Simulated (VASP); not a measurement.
# As2Pb3 (an interface model) in VASP: single point with PBE+D3(BJ)

Aim: the single point of As2Pb3 (an interface model) with PBE+D3(BJ).

Program: VASP 6.6.1. These are calculated values, not measurements. Logs are shortened: lines on timing, memory, paths and dates and some standing lists are left out, and cuts for length are marked.

## 1. The cell of the first run

The cell holds layers of an interface, 5 atoms: a = 3.571 Å, b = 3.571 Å, c = 24.026 Å, α = 90.00°, β = 90.00°, γ = 120.00°.

## 2. Single point, PBE+D3(BJ)

INCAR

```
PREC     = Accurate       # precision mode
ENCUT    = 400            # plane-wave cutoff, eV
EDIFF    = 1E-6           # SCF threshold, eV
ISMEAR   = 1              # smearing method
SIGMA    = 0.1            # smearing width, eV
LREAL    = F              # projectors in reciprocal space
LASPH    = T              # aspherical terms in the spheres
NELM     = 120            # most SCF steps
ALGO     = Normal         # electronic algorithm
ISIF     = 2              # what is computed and relaxed
LWAVE    = F              # write WAVECAR
LCHARG   = F              # write CHGCAR
LDIPOL   = T            
IDIPOL   = 3            
DIPOL    = 0.5 0.5 0.508
GGA      = PE             # functional
IVDW     = 12             # dispersion correction
NBANDS   = 34             # bands
GGA_COMPAT= F            
NELMDL   = -8
```

KPOINTS

```
regular mesh
0
Gamma
  8 8 1
```

POSCAR

```
As2Pb3
1.0
    3.5708955074      0.0000000000      0.0000000000
   -1.7854477537      3.0924862237      0.0000000000
    0.0000000000      0.0000000000     24.0261925756
Pb As
3 2
Direct
    0.0000000000      0.0000000000      0.2913487011
    0.6666666667      0.3333333333      0.4030724447
    0.3333333333      0.6666666667      0.5163377429
    0.6666666667      0.3333333333      0.6346384260
    0.3333333333      0.6666666667      0.6928331742
```

Potentials or basis: VASP PAW PBE potentials, release 64 (Pb_d, As).

Launch:

```bash
cat potpaw_PBE.64/Pb_d/POTCAR potpaw_PBE.64/As/POTCAR > POTCAR
mpirun -np 1 vasp_std > vasp.out
```

OUTCAR:

```text
PREC = Accurate
   ENCUT = 400
   EDIFF = 1E-6
   ISMEAR = 1
   LREAL = F
   LASPH = T
   NELM = 120
   ISIF = 2
   GGA = PE
   IVDW = 12
   NELMDL = -8
 IVDW          = 12

 ion  position               nearest neighbor table
   1  0.000  0.000  0.291-   2 3.38   2 3.38   2 3.38
   2  0.667  0.333  0.403-   1 3.38   1 3.38   1 3.38   3 3.41   3 3.41   3 3.41
   3  0.333  0.667  0.516-   2 3.41   2 3.41   2 3.41   4 3.51   4 3.51   4 3.51
   4  0.667  0.333  0.635-   5 2.49   5 2.49   5 2.49   3 3.51   3 3.51   3 3.51
   5  0.333  0.667  0.693-   4 2.49   4 2.49   4 2.49

  LATTYP: Found a hexagonal cell.
 ALAT       =     3.5708955074
 C/A-ratio  =     6.7283381790

  Lattice vectors:

 A1 = (   3.5708955074,   0.0000000000,   0.0000000000)
 A2 = (  -1.7854477537,   3.0924862237,   0.0000000000)
 A3 = (   0.0000000000,   0.0000000000,  24.0261925756)

Analysis of symmetry for initial positions (statically):
=====================================================================
 Subroutine PRICEL returns:
 Original cell was already a primitive cell.

 Routine SETGRP: Setting up the symmetry group for a
 hexagonal supercell.

 Subroutine GETGRP returns: Found  6 space group operations
 (whereof  6 operations were pure point group operations)
 out of a pool of 24 trial point group operations.

The static configuration has the point symmetry C_3v.

Analysis of symmetry for dynamics (positions and initial velocities):
=====================================================================
 Subroutine PRICEL returns:
 Original cell was already a primitive cell.

 Routine SETGRP: Setting up the symmetry group for a
 hexagonal supercell.

 Subroutine GETGRP returns: Found  6 space group operations
 (whereof  6 operations were pure point group operations)
 out of a pool of 24 trial point group operations.

The dynamic configuration has the point symmetry C_3v.

 Subroutine INISYM returns: Found  6 space group operations
 (whereof  6 operations are pure point group operations),
 and found     1 'primitive' translations

----------------------------------------------------------------------------------------

                                     Primitive cell

  volume of cell :     265.3199

  direct lattice vectors                    reciprocal lattice vectors
     3.570895507  0.000000000  0.000000000     0.280041798  0.161682208  0.000000000
    -1.785447754  3.092486224  0.000000000     0.000000000  0.323364415  0.000000000
     0.000000000  0.000000000 24.026192576     0.000000000  0.000000000  0.041621243

  length of vectors
     3.570895507  3.570895507 24.026192576     0.323364415  0.323364415  0.041621243

  position of ions in fractional coordinates (direct lattice)
     0.000000000  0.000000000  0.291348701
     0.666666667  0.333333333  0.403072445
     0.333333333  0.666666667  0.516337743
     0.666666667  0.333333333  0.634638426
     0.333333333  0.666666667  0.692833174

  ion indices of the primitive-cell ions
   primitive index   ion index
                 1           1
                 2           2
                 3           3
                 4           4
                 5           5

----------------------------------------------------------------------------------------

 KPOINTS: regular mesh

Automatic generation of k-mesh.
 Grid dimensions read from file:
 generate k-points for:    8    8    1

 Generating k-lattice:

  Cartesian coordinates                     Fractional coordinates (reciprocal lattice)
     0.035005225  0.020210276  0.000000000     0.125000000  0.000000000  0.000000000
     0.000000000  0.040420552  0.000000000     0.000000000  0.125000000  0.000000000
     0.000000000  0.000000000  0.041621243     0.000000000  0.000000000  1.000000000

  Length of vectors
     0.040420552  0.040420552  0.041621243

  Shift w.r.t. Gamma in fractional coordinates (k-lattice)
     0.000000000  0.000000000  0.000000000

 Subroutine IBZKPT returns following result:
 ===========================================

 Found     10 irreducible k-points:

 Following reciprocal coordinates:
            Coordinates               Weight
  0.000000  0.000000  0.000000      1.000000
  0.125000  0.000000  0.000000      6.000000
  0.250000  0.000000  0.000000      6.000000
  0.375000  0.000000  0.000000      6.000000
  0.500000  0.000000  0.000000      3.000000
  0.125000  0.125000  0.000000      6.000000
  0.250000  0.125000  0.000000     12.000000
  0.375000  0.125000  0.000000     12.000000
  0.250000  0.250000  0.000000      6.000000
  0.375000  0.250000  0.000000      6.000000
   k-points           NKPTS =     10   k-points in BZ     NKDIM =     10   number of bands    NBANDS=     34
   number of dos      NEDOS =    301   number of ions     NIONS =      5
   total plane-waves  NPLWV =  92160
   dimension x,y,z NGX =    24 NGY =   24 NGZ =  160
   dimension x,y,z NGXF=    48 NGYF=   48 NGZF=  320
   ions per type =               3   2
   NGX,Y,Z   is equivalent  to a cutoff of  11.17, 11.17, 11.07 a.u.
   NGXF,Y,Z  is equivalent  to a cutoff of  22.35, 22.35, 22.14 a.u.
 SYSTEM =  unknown system
   PREC   = accura    normal or accurate (medium, high low for compatibility)
   ISTART =      0    job   : 0-new  1-cont  2-samecut
   ICHARG =      2    charge: 1-file 2-atom 10-const
   ISPIN  =      1    spin polarized calculation?
   LNONCOLLINEAR =      F non collinear calculations
   LSORBIT =      F    spin-orbit coupling
   LASPH  =      T    aspherical Exc in radial PAW
   ENCUT  =  400.0 eV  29.40 Ry    5.42 a.u.   5.82  5.82 39.18*2*pi/ulx,y,z
   NELM   =    120;   NELMIN=  2; NELMDL= -8     # of ELM steps
   EDIFF  = 0.1E-05   stopping-criterion for ELM
   LREAL  =      F    real-space projection
   EDIFFG = 0.1E-04   stopping-criterion for IOM
   NSW    =      0    number of steps for IOM
   IBRION =     -1    ionic relax: 0-MD 1-quasi-New 2-CG
   NFREE  =      0    steps in history (QN), initial steepest desc. (CG)
   ISIF   =      2    stress and relaxation
   ISYM   =      2    0-nonsym 1-usesym 2-fastsym
   POTIM  = 0.5000    time-step for ionic-motion
   TEBEG  =    0.0;   TEEND  =   0.0 temperature during run
   PSTRESS=    0.0 pullay stress
   NELECT =      52.0000    total number of electrons
   NUPDOWN=      -1.0000    fix difference up-down
   EMIN   =  10.00;   EMAX   =-10.00  energy-range for DOS
   EFERMI =   0.00;   METHOD = LEGACY
   ISMEAR =     1;   SIGMA  =   0.10  broadening in eV -4-tet -1-fermi 0-gaus
   EFERMI_NEDOS =   21; number of points for ismear=-14 and -15
   IALGO  =     38    algorithm
   IMIX   =      4    mixing-type and parameters
     AMIX     =   0.40;   BMIX     =  1.00
     AMIX_MAG =   1.60;   BMIX_MAG =  1.00
  volume/ion in A,a.u.               =      53.06       358.09
  Fermi-wavevector in a.u.,A,eV,Ry     =   0.950939  1.797014 12.303544  0.904285
  Thomas-Fermi vector in A             =   2.079363
   LORBIT       =      0    0 simple, 1 ext, 2 COOP (PROOUT), +10 PAW based schemes
   GGA     = PE    functional components
   LHFCALC =     F    Hartree Fock is set to
   AEXX    =    0.0000 exact exchange contribution
   IVDW    =    12    specifies the selected vdW correction
   LEPSILON=     F    determine dielectric tensor
   LRPA    =     F    only Hartree local field effects (RPA)
 non-spin polarized calculation
 Methfessel and Paxton  Order N= 1 SIGMA  =   0.10
  energy-cutoff  :      400.00
  volume of cell :      265.32
 maximum number of plane-waves:      4850
 NGX is ok and might be reduce to    24
   NGX = 11   NGY = 11   NGZ = 79

 dipolmoment           0.000000      0.000000     -0.071150 electrons x Angstroem

 number of electron      51.9999991 magnetization

 dipolmoment           0.000000      0.000000      0.033828 electrons x Angstroem

 Free energy of the ion-electron system (eV)
  ---------------------------------------------------
  ext. energy  EPLUGINS =         0.00000000
  ---------------------------------------------------
  free energy    TOTEN  =       -19.64522577 eV

  energy without entropy =      -19.63618400  energy(sigma->0) =      -19.64221185

 E-fermi :   1.5392     XC(G=0):  -5.7324

 val. band max:        1.2746132336   @ k =   0.3750   0.0000   0.0000
 cond. band min:       1.5533488314   @ k =   0.2500   0.1250   0.0000
 fundamental gap:      0.2787355978
 Fermi energy:         1.5391542369

 k-point     1 :       0.0000    0.0000    0.0000
  band No.  band energies     occupation
      1     -15.7209      2.00000
      2     -15.6640      2.00000
      3     -15.6640      2.00000
      4     -15.6289      2.00000
      5     -15.6222      2.00000
      6     -15.6222      2.00000
[... 26 lines left out ...]
     33       6.6241      0.00000
     34       7.1547      0.00000

 k-point     2 :       0.1250    0.0000    0.0000
  band No.  band energies     occupation
      1     -15.7130      2.00000
      2     -15.6668      2.00000
      3     -15.6408      2.00000
      4     -15.6406      2.00000
      5     -15.6103      2.00000
      6     -15.6096      2.00000
[... 26 lines left out ...]
     33       5.8040      0.00000
     34       6.2040      0.00000

 k-point     3 :       0.2500    0.0000    0.0000
  band No.  band energies     occupation
      1     -15.7321      2.00000
      2     -15.6768      2.00000
      3     -15.6442      2.00000
      4     -15.6266      2.00000
      5     -15.6196      2.00000
      6     -15.5925      2.00000
[... 26 lines left out ...]
     33       5.7254      0.00000
     34       5.9399      0.00000
[... 186 lines left out ...]
 k-point     9 :       0.2500    0.2500    0.0000
  band No.  band energies     occupation
      1     -15.7079      2.00000
      2     -15.6936      2.00000
      3     -15.6556      2.00000
      4     -15.6311      2.00000
      5     -15.6048      2.00000
      6     -15.5916      2.00000
[... 26 lines left out ...]
     33       4.9977      0.00000
     34       5.2411      0.00000

 k-point    10 :       0.3750    0.2500    0.0000
  band No.  band energies     occupation
      1     -15.7144      2.00000
      2     -15.6868      2.00000
      3     -15.6671      2.00000
      4     -15.6250      2.00000
      5     -15.5893      2.00000
      6     -15.5792      2.00000
[... 26 lines left out ...]
     33       4.5491      0.00000
     34       5.3622      0.00000

------------------------ aborting loop because EDIFF is reached ----------------------------------------

 vacuum level on the upper side and lower side of the slab       (xc-potential included)         0.252        -0.288

 Edisp (eV)   -1.62134

 E8    (eV) :    -0.7930

  FORCE on cell =-STRESS in cart. coord.  units (eV):
  Direction    XX          YY          ZZ          XY          YZ          ZX
  --------------------------------------------------------------------------------------
  -------------------------------------------------------------------------------------
  Total      -0.51421    -0.51421     0.37748     0.00000    -0.00000     0.00000
  in kB      -3.10512    -3.10512     2.27950     0.00000    -0.00000     0.00000
  external pressure =       -1.31 kB  Pullay stress =        0.00 kB

 VOLUME and BASIS-vectors are now :
 -----------------------------------------------------------------------------
  energy-cutoff  :      400.00
  volume of cell :      265.32
      direct lattice vectors                 reciprocal lattice vectors
     3.570895507  0.000000000  0.000000000     0.280041798  0.161682208  0.000000000
    -1.785447754  3.092486224  0.000000000     0.000000000  0.323364415  0.000000000
     0.000000000  0.000000000 24.026192576     0.000000000  0.000000000  0.041621243

 POSITION                                       TOTAL-FORCE (eV/Angst)
 -----------------------------------------------------------------------------------
      0.00000      0.00000      7.00000        -0.000000     -0.000000     -0.023750
      1.78545      1.03083      9.68430         0.000000      0.000000      0.017312
     -0.00000      2.06166     12.40563         0.000000      0.000000     -0.047467
      1.78545      1.03083     15.24795        -0.000000      0.000000     -0.102451
     -0.00000      2.06166     16.64614        -0.000000      0.000000      0.156355
 -----------------------------------------------------------------------------------
    total drift:                                0.000000      0.000000      0.000328

  FREE ENERGIE OF THE ION-ELECTRON SYSTEM (eV)
  ---------------------------------------------------
  free  energy   TOTEN  =       -21.2665670542 eV

  energy  without entropy=      -21.2575252922  energy(sigma->0) =      -21.26355313

 vacuum level on the upper side and lower side of the slab         5.644         5.004
```

Wall time 3.6 min (1 thread of Intel Xeon 8481C, shared host); peak memory 0.31 GiB.

Results:

```yaml
Free_energy: -21.2666 eV
Largest_force: 0.156 eV/Å
Band_gap_on_the_k_mesh: zero (bands 26 and 27 overlap by 2.40 eV)
Dispersion_energy_per_atom: -0.324 eV
```

Forces in eV/Å, atoms in the order of the input:
```
Pb   0.000  0.000 -0.024
Pb   0.000  0.000  0.017
Pb   0.000  0.000 -0.047
As   0.000  0.000 -0.102
As   0.000  0.000  0.156
```

Caveat: spin-orbit coupling is left out, which moves the levels of the heavy elements.

The gap in the log of VASP goes by the Fermi energy; the results here count the filled bands.